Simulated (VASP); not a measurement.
A run of VASP 6.6.1:

The input INCAR:

```
SYSTEM = GaN
  ALGO = Normal
  DIPOL = 0.5 0.5 0.643
  EDIFF = 1E-6
  ENCUT = 520
  GGA = PS
  GGA_COMPAT = .FALSE.
  IDIPOL = 3
  ISIF = 2
  ISMEAR = 0
  LASPH = .TRUE.
  LCHARG = .FALSE.
  LDIPOL = .TRUE.
  LREAL = .FALSE.
  LWAVE = .FALSE.
  NBANDS = 16
  NELM = 120
  NELMDL = -8
  PREC = Accurate
  SIGMA = 0.04
```

File KPOINTS:

```
k-points
0
G
  12 12 1
  0 0 0
```

File POSCAR:

```
GaN
1.0
    3.1615039621      0.0000000000      0.0000000000
   -1.5807519811      2.7379427454      0.0000000000
    0.0000000000      0.0000000000     21.7200000000
Ga N
1 1
Direct
    0.3333333333      0.6666666667      0.6419967562
    0.0000000000      0.0000000000      0.6431201032
```

Potentials or basis: VASP PAW PBE potentials, release 64 (Ga_d, N).

The run is started by

```sh
$ cat potpaw_PBE.64/Ga_d/POTCAR potpaw_PBE.64/N/POTCAR > POTCAR
$ mpirun -np 1 vasp_std > vasp.out
```

Hardware: 1 thread of AMD EPYC 7R13, with other jobs on the host.

Task: Estimate the wall time of this run.

Result: Run time: 2.7 min on 1 thread of AMD EPYC 7R13 (shared host), peak memory 0.27 GiB. Counts: scf iterations 30, k points 19.
